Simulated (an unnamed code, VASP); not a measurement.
Two plane-wave programs on Ru

INCAR

```
SYSTEM = Ru
PREC     = Accurate       ! precision mode
ENCUT    = 520            ! plane-wave cutoff, eV
EDIFF    = 1E-7           ! SCF threshold, eV
ISMEAR   = -1             ! smearing method
SIGMA    = 0.05           ! smearing width, eV
LREAL    = .False.        ! projectors in reciprocal space
LASPH    = .True.         ! aspherical terms in the spheres
NELM     = 150            ! most SCF steps
ALGO     = Normal         ! electronic algorithm
ISIF     = 2              ! what is computed and relaxed
LWAVE    = .False.        ! write WAVECAR
LCHARG   = .False.        ! write CHGCAR
ISPIN    = 2              ! spin polarisation
MAGMOM   = 1 1            ! initial moments
LORBIT   = 11             ! projections on sites
LMAXMIX  = 4              ! l up to which the mixer works
GGA      = B5             ! functional
ALDAX    = 1.0          
AGGAX    = 1.0          
AGGAC    = 1.0          
ALDAC    = 0.0          
NBANDS   = 25             ! bands
```

The input KPOINTS:

```
Automatic mesh
0
Gamma
  21 21 12
  0 0 0
```

File POSCAR:

```
Ru
1.0
    2.6926741467      0.0000000000      0.0000000000
   -1.3463370733      2.3319242152      0.0000000000
    0.0000000000      0.0000000000      4.2252443223
Ru
2
Direct
    0.3333333333      0.6666666667      0.2500000000
    0.6666666667      0.3333333333      0.7500000000
```

Input for the unnamed code:

```yaml
crystal:
  lattice:
    - [2.6926741467, 0.0, 0.0]
    - [-1.3463370733, 2.3319242152, 0.0]
    - [0.0, 0.0, 4.2252443223]
  atoms:
    - { symbol: Ru, position: [0.3333333333, 0.6666666667, 0.25], spin: 1.0 }
    - { symbol: Ru, position: [0.6666666667, 0.3333333333, 0.75], spin: 1.0 }
hamiltonian:
  xc: blyp
  pseudopotentials:
    kind: paw
    paw:
      Ru: "pseudopotentials/Ru.paw"
basis:
  ecutwfc: 420
  fft_grid_basis: typed
kpoints:
  mp_grid: { grid: [21, 21, 12], shift: [0, 0, 0] }
magnetization:
  spin_polarized: true
scf:
  occupations: { method: fermi_dirac, width: 0.05 }
output:
  stress: true
```

Alike in both runs: task single point; functional BLYP; k mesh 21 × 21 × 12; occupations fermi-dirac, width 0.05 eV; collinear spin.

```csv
,VASP,unnamed code
version,VASP 6.6.1,unnamed code
potentials or method,"VASP PAW PBE potentials, release 64 (Ru_pv)","plane waves (420 eV) with PAW, scalar-relativistic"
plane-wave cutoff (eV),520,420
valence electrons in the cell,28,32
```

|  | VASP | unnamed code | unnamed code less VASP |
| --- | --- | --- | --- |
| net moment per atom (μB) | 0.00 | 0.00 | 0.000 |

VASP's potentials were made for PBE, not for BLYP. VASP's potentials hold 28 valence electrons a cell and the unnamed code's 32, so a difference there can come from the potentials and not from the codes. The unnamed code's warnings: seeded moment not kept.
